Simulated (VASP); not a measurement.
# C5F (m.n3) in VASP: single point with PBE

Aim: the single point of C5F (m.n3) with PBE.

Program: VASP 6.6.1. These are calculated values, not measurements. Logs are shortened: lines on timing, memory, paths and dates and some standing lists are left out, and cuts for length are marked.

### 1 The cell of the first run

The cell holds a slab with vacuum, 12 atoms: a = 2.525 Å, b = 2.525 Å, c = 25.284 Å, α = 90.00°, β = 90.00°, γ = 120.00°.

### 2 Single point, PBE

Contents of INCAR:

```
  PREC = Accurate
  ENCUT = 520
  EDIFF = 1E-6
  ISMEAR = 0
  SIGMA = 0.03
  LREAL = False
  LASPH = True
  NELM = 120
  ALGO = Normal
  ISIF = 2
  LWAVE = False
  LCHARG = False
  LDIPOL = True
  IDIPOL = 3
  DIPOL = 0.5 0.5 0.500
  GGA = PE
  NBANDS = 39
  GGA_COMPAT = False
  NELMDL = -8
```

Contents of KPOINTS:

```
Automatic mesh
0
Gamma
  12 12 1
```

Contents of POSCAR:

```
C5F
1.0
    2.5254914409      0.0000000290      0.0000000000
   -1.2627457456      2.1871397304      0.0000000000
    0.0000000000      0.0000000000     25.2837246976
C F
10 2
Direct
    1.0000000000      0.0000000000      0.3268800028
    0.6666666667      0.3333333333      0.3468775427
    0.6666666667      0.3333333333      0.4082477610
    0.3333333333      0.6666666667      0.4286427755
    0.3333333333      0.6666666667      0.4898047347
    0.0000000000      0.0000000000      0.5101972293
    0.0000000000      0.0000000000      0.5713592029
    0.6666666667      0.3333333333      0.5917542364
    0.6666666667      0.3333333333      0.6531244419
    0.3333333333      0.6666666667      0.6731219978
    0.3333333333      0.6666666667      0.7272870596
    1.0000000000      0.0000000000      0.2727149194
```

Potentials or basis: VASP PAW PBE potentials, release 64 (C, F).

On the command line:

```sh
$ cat potpaw_PBE.64/C/POTCAR potpaw_PBE.64/F/POTCAR > POTCAR
$ mpirun -np 1 vasp_std > vasp.out
```

OUTCAR:

```text
PREC = Accurate
   ENCUT = 520
   EDIFF = 1E-6
   ISMEAR = 0
   LREAL = False
   LASPH = True
   NELM = 120
   ISIF = 2
   GGA = PE
   NELMDL = -8

 ion  position               nearest neighbor table
   1  0.000  0.000  0.327-  12 1.37   2 1.54   2 1.54   2 1.54
   2  0.667  0.333  0.347-   1 1.54   1 1.54   1 1.54   3 1.55
   3  0.667  0.333  0.408-   4 1.55   4 1.55   4 1.55   2 1.55
   4  0.333  0.667  0.429-   5 1.55   3 1.55   3 1.55   3 1.55
   5  0.333  0.667  0.490-   4 1.55   6 1.55   6 1.55   6 1.55
   6  0.000  0.000  0.510-   7 1.55   5 1.55   5 1.55   5 1.55
   7  0.000  0.000  0.571-   6 1.55   8 1.55   8 1.55   8 1.55
   8  0.667  0.333  0.592-   7 1.55   7 1.55   7 1.55   9 1.55
   9  0.667  0.333  0.653-  10 1.54  10 1.54  10 1.54   8 1.55
  10  0.333  0.667  0.673-  11 1.37   9 1.54   9 1.54   9 1.54
  11  0.333  0.667  0.727-  10 1.37
  12  0.000  0.000  0.273-   1 1.37

  LATTYP: Found a hexagonal cell.
 ALAT       =     2.5254914409
 C/A-ratio  =    10.0114077950

  Lattice vectors:

 A1 = (   2.5254914409,   0.0000000290,   0.0000000000)
 A2 = (  -1.2627457456,   2.1871397304,   0.0000000000)
 A3 = (   0.0000000000,   0.0000000000,  25.2837246976)

Analysis of symmetry for initial positions (statically):
=====================================================================
 Subroutine PRICEL returns:
 Original cell was already a primitive cell.

 Routine SETGRP: Setting up the symmetry group for a
 hexagonal supercell.

 Subroutine GETGRP returns: Found 12 space group operations
 (whereof  6 operations were pure point group operations)
 out of a pool of 24 trial point group operations.

The static configuration has the point symmetry C_3v.
 The point group associated with its full space group is D_3d.

Analysis of symmetry for dynamics (positions and initial velocities):
=====================================================================
 Subroutine PRICEL returns:
 Original cell was already a primitive cell.

 Routine SETGRP: Setting up the symmetry group for a
 hexagonal supercell.

 Subroutine GETGRP returns: Found 12 space group operations
 (whereof  6 operations were pure point group operations)
 out of a pool of 24 trial point group operations.

The dynamic configuration has the point symmetry C_3v.
 The point group associated with its full space group is D_3d.

 Subroutine INISYM returns: Found 12 space group operations
 (whereof  6 operations are pure point group operations),
 and found     1 'primitive' translations

----------------------------------------------------------------------------------------

                                     Primitive cell

  volume of cell :     139.6573

  direct lattice vectors                    reciprocal lattice vectors
     2.525491441  0.000000029  0.000000000     0.395962535  0.228609082  0.000000000
    -1.262745746  2.187139730  0.000000000    -0.000000005  0.457218156  0.000000000
     0.000000000  0.000000000 25.283724698     0.000000000  0.000000000  0.039551135

  length of vectors
     2.525491441  2.525491441 25.283724698     0.457218156  0.457218156  0.039551135

  position of ions in fractional coordinates (direct lattice)
     0.000000000  0.000000000  0.326880003
     0.666666667  0.333333333  0.346877543
     0.666666667  0.333333333  0.408247761
     0.333333333  0.666666667  0.428642776
     0.333333333  0.666666667  0.489804735
     0.000000000  0.000000000  0.510197229
     0.000000000  0.000000000  0.571359203
     0.666666667  0.333333333  0.591754236
     0.666666667  0.333333333  0.653124442
     0.333333333  0.666666667  0.673121998
     0.333333333  0.666666667  0.727287060
     0.000000000  0.000000000  0.272714919

  ion indices of the primitive-cell ions
   primitive index   ion index
                 1           1
                 2           2
                 3           3
                 4           4
                 5           5
                 6           6
                 7           7
                 8           8
                 9           9
                10          10
                11          11
                12          12

----------------------------------------------------------------------------------------

 KPOINTS: Automatic mesh

Automatic generation of k-mesh.
 Grid dimensions read from file:
 generate k-points for:   12   12    1

 Generating k-lattice:

  Cartesian coordinates                     Fractional coordinates (reciprocal lattice)
     0.032996878  0.019050757  0.000000000     0.083333333  0.000000000  0.000000000
    -0.000000000  0.038101513  0.000000000     0.000000000  0.083333333  0.000000000
     0.000000000  0.000000000  0.039551135     0.000000000  0.000000000  1.000000000

  Length of vectors
     0.038101513  0.038101513  0.039551135

  Shift w.r.t. Gamma in fractional coordinates (k-lattice)
     0.000000000  0.000000000  0.000000000

 Subroutine IBZKPT returns following result:
 ===========================================

 Found     19 irreducible k-points:

 Following reciprocal coordinates:
            Coordinates               Weight
  0.000000  0.000000  0.000000      1.000000
  0.083333 -0.000000  0.000000      6.000000
  0.166667 -0.000000  0.000000      6.000000
  0.250000 -0.000000  0.000000      6.000000
  0.333333 -0.000000  0.000000      6.000000
  0.416667 -0.000000  0.000000      6.000000
[... 11 lines left out ...]
  0.333333  0.250000  0.000000     12.000000
  0.333333  0.333333  0.000000      2.000000
   k-points           NKPTS =     19   k-points in BZ     NKDIM =     19   number of bands    NBANDS=     39
   number of dos      NEDOS =    301   number of ions     NIONS =     12
   total plane-waves  NPLWV =  76800
   dimension x,y,z NGX =    20 NGY =   20 NGZ =  192
   dimension x,y,z NGXF=    40 NGYF=   40 NGZF=  384
   ions per type =              10   2
   NGX,Y,Z   is equivalent  to a cutoff of  13.17, 13.17, 12.62 a.u.
   NGXF,Y,Z  is equivalent  to a cutoff of  26.33, 26.33, 25.25 a.u.
 SYSTEM =  unknown system
   PREC   = accura    normal or accurate (medium, high low for compatibility)
   ISTART =      0    job   : 0-new  1-cont  2-samecut
   ICHARG =      2    charge: 1-file 2-atom 10-const
   ISPIN  =      1    spin polarized calculation?
   LNONCOLLINEAR =      F non collinear calculations
   LSORBIT =      F    spin-orbit coupling
   LASPH  =      T    aspherical Exc in radial PAW
   ENCUT  =  520.0 eV  38.22 Ry    6.18 a.u.   4.70  4.70 47.01*2*pi/ulx,y,z
   NELM   =    120;   NELMIN=  2; NELMDL= -8     # of ELM steps
   EDIFF  = 0.1E-05   stopping-criterion for ELM
   LREAL  =      F    real-space projection
   EDIFFG = 0.1E-04   stopping-criterion for IOM
   NSW    =      0    number of steps for IOM
   IBRION =     -1    ionic relax: 0-MD 1-quasi-New 2-CG
   NFREE  =      0    steps in history (QN), initial steepest desc. (CG)
   ISIF   =      2    stress and relaxation
   ISYM   =      2    0-nonsym 1-usesym 2-fastsym
   POTIM  = 0.5000    time-step for ionic-motion
   TEBEG  =    0.0;   TEEND  =   0.0 temperature during run
   PSTRESS=    0.0 pullay stress
   NELECT =      54.0000    total number of electrons
   NUPDOWN=      -1.0000    fix difference up-down
   EMIN   =  10.00;   EMAX   =-10.00  energy-range for DOS
   EFERMI =   0.00;   METHOD = LEGACY
   ISMEAR =     0;   SIGMA  =   0.03  broadening in eV -4-tet -1-fermi 0-gaus
   EFERMI_NEDOS =   21; number of points for ismear=-14 and -15
   IALGO  =     38    algorithm
   IMIX   =      4    mixing-type and parameters
     AMIX     =   0.40;   BMIX     =  1.00
     AMIX_MAG =   1.60;   BMIX_MAG =  1.00
  volume/ion in A,a.u.               =      11.64        78.54
  Fermi-wavevector in a.u.,A,eV,Ry     =   1.192664  2.253809 19.353585  1.422448
  Thomas-Fermi vector in A             =   2.328697
   LORBIT       =      0    0 simple, 1 ext, 2 COOP (PROOUT), +10 PAW based schemes
   GGA     = PE    functional components
   LHFCALC =     F    Hartree Fock is set to
   AEXX    =    0.0000 exact exchange contribution
   IVDW    =     0    specifies the selected vdW correction
   LEPSILON=     F    determine dielectric tensor
   LRPA    =     F    only Hartree local field effects (RPA)
 non-spin polarized calculation
 Gauss-broadening in eV      SIGMA  =   0.03
  energy-cutoff  :      520.00
  volume of cell :      139.66
 maximum number of plane-waves:      3784
 NGX is ok and might be reduce to    20
   NGX =  9   NGY =  9   NGZ = 95

 number of electron      54.0000005 magnetization

 dipolmoment           0.000000      0.000000     -0.000008 electrons x Angstroem

 Free energy of the ion-electron system (eV)
  ---------------------------------------------------
  ext. energy  EPLUGINS =         0.00000000
  ---------------------------------------------------
  free energy    TOTEN  =       -97.98516646 eV

  energy without entropy =      -97.98516646  energy(sigma->0) =      -97.98516646

 E-fermi :   0.4121     XC(G=0):  -7.0865

 val. band max:        0.2466364741   @ k =   0.0000   0.0000   0.0000
 cond. band min:       4.6776227917   @ k =   0.3333  -0.0000   0.0000
 fundamental gap:      4.4309863176
 Fermi energy:         0.4121092771

 k-point     1 :       0.0000    0.0000    0.0000
  band No.  band energies     occupation
      1     -25.2405      2.00000
      2     -25.2403      2.00000
      3     -20.9806      2.00000
      4     -20.1327      2.00000
      5     -18.8265      2.00000
      6     -17.1964      2.00000
[... 31 lines left out ...]
     38       8.1865      0.00000
     39       8.4082      0.00000

 k-point     2 :       0.0833   -0.0000    0.0000
  band No.  band energies     occupation
      1     -25.1745      2.00000
      2     -25.1743      2.00000
      3     -20.8120      2.00000
      4     -19.9691      2.00000
      5     -18.6702      2.00000
      6     -17.0501      2.00000
[... 31 lines left out ...]
     38       8.4306      0.00000
     39       8.5033      0.00000

 k-point     3 :       0.1667   -0.0000    0.0000
  band No.  band energies     occupation
      1     -24.9900      2.00000
      2     -24.9898      2.00000
      3     -20.3078      2.00000
      4     -19.4801      2.00000
      5     -18.2036      2.00000
      6     -16.6134      2.00000
[... 31 lines left out ...]
     38       8.9748      0.00000
     39       9.5152      0.00000

 k-point     4 :       0.2500   -0.0000    0.0000
  band No.  band energies     occupation
      1     -24.7276      2.00000
      2     -24.7273      2.00000
      3     -19.4742      2.00000
      4     -18.6719      2.00000
      5     -17.4344      2.00000
      6     -15.8957      2.00000
[... 31 lines left out ...]
     38       9.9769      0.00000
     39      10.2024      0.00000
[... 544 lines left out ...]
     38      11.9227      0.00000
     39      11.9725      0.00000

 k-point    18 :       0.3333    0.2500    0.0000
  band No.  band energies     occupation
      1     -24.0623      2.00000
      2     -24.0620      2.00000
      3     -15.1161      2.00000
      4     -14.5649      2.00000
      5     -13.8799      2.00000
      6     -13.2133      2.00000
[... 31 lines left out ...]
     38      11.9999      0.00000
     39      12.1148      0.00000

 k-point    19 :       0.3333    0.3333    0.0000
  band No.  band energies     occupation
      1     -24.0243      2.00000
      2     -24.0240      2.00000
      3     -13.8144      2.00000
      4     -13.8144      2.00000
      5     -13.7602      2.00000
      6     -13.6880      2.00000
[... 31 lines left out ...]
     38      12.5684      0.00000
     39      13.7107      0.00000

------------------------ aborting loop because EDIFF is reached ----------------------------------------

 vacuum level on the upper side and lower side of the slab       (xc-potential included)        -0.181        -0.180

  FORCE on cell =-STRESS in cart. coord.  units (eV):
  Direction    XX          YY          ZZ          XY          YZ          ZX
  --------------------------------------------------------------------------------------
  -------------------------------------------------------------------------------------
  Total        3.0354761      3.0354761      1.1778119     -0.0000000      0.0000000      0.0000000
  in kB       34.8236203     34.8236203     13.5121054     -0.0000000      0.0000000      0.0000000
  external PRESSURE =      27.7197820 kB  Pullay stress =       0.0000000 kB

 VOLUME and BASIS-vectors are now :
 -----------------------------------------------------------------------------
  energy-cutoff  :      520.00
  volume of cell :      139.66
      direct lattice vectors                 reciprocal lattice vectors
     2.525491441  0.000000029  0.000000000     0.395962535  0.228609082  0.000000000
    -1.262745746  2.187139730  0.000000000    -0.000000005  0.457218156  0.000000000
     0.000000000  0.000000000 25.283724698     0.000000000  0.000000000  0.039551135

 POSITION                                       TOTAL-FORCE (eV/Angst)
 -----------------------------------------------------------------------------------
      0.00000      0.00000      8.26474        -0.000000     -0.000000      0.342807
      1.26275      0.72905      8.77036        -0.000000      0.000000      0.011944
      1.26275      0.72905     10.32202         0.000000      0.000000      0.002548
     -0.00000      1.45809     10.83769        -0.000000     -0.000000     -0.000689
     -0.00000      1.45809     12.38409        -0.000000      0.000000      0.000824
      0.00000      0.00000     12.89969        -0.000000     -0.000000     -0.000824
      0.00000      0.00000     14.44609         0.000000      0.000000      0.000689
      1.26275      0.72905     14.96175        -0.000000      0.000000     -0.002548
      1.26275      0.72905     16.51342         0.000000      0.000000     -0.011944
     -0.00000      1.45809     17.01903        -0.000000      0.000000     -0.342807
     -0.00000      1.45809     18.38853        -0.000000      0.000000      0.387813
      0.00000      0.00000      6.89525         0.000000     -0.000000     -0.387813
 -----------------------------------------------------------------------------------
    total drift:                                0.000001     -0.000001     -0.001213

  FREE ENERGIE OF THE ION-ELECTRON SYSTEM (eV)
  ---------------------------------------------------
  free  energy   TOTEN  =       -97.9851664562 eV

  energy  without entropy=      -97.9851664562  energy(sigma->0) =      -97.98516646

 vacuum level on the upper side and lower side of the slab         8.001         8.001
```

Wall time 3.4 min (1 thread of Intel Xeon Platinum 8375C at 2.90GHz (Ice Lake), shared host); peak memory 0.28 GiB.

What came out:

```
Free energy            : -97.9852 eV
Largest force          : 0.388 eV/Å
Band gap on the k mesh : 4.43 eV, indirect (least direct gap 4.67 eV)
```

Forces on the atoms (eV/Å):
```
C    0.000  0.000  0.343
C    0.000  0.000  0.012
C    0.000  0.000  0.003
C    0.000  0.000 -0.001
C    0.000  0.000  0.001
C    0.000  0.000 -0.001
C    0.000  0.000  0.001
C    0.000  0.000 -0.003
C    0.000  0.000 -0.012
C    0.000  0.000 -0.343
F    0.000  0.000  0.388
F    0.000  0.000 -0.388
```

Levels at points of the mesh, in eV from the valence-band top:
| k point | band 25 | band 26 | band 27 | band 28 | band 29 | band 30 |
| --- | --- | --- | --- | --- | --- | --- |
| (0.00, 0.00, 0.00) | -0.29 | 0.00 | 0.00 | 4.67 | 5.29 | 5.93 |
| (0.50, 0.00, 0.00) | -3.25 | -2.02 | -1.94 | 4.73 | 5.15 | 5.44 |
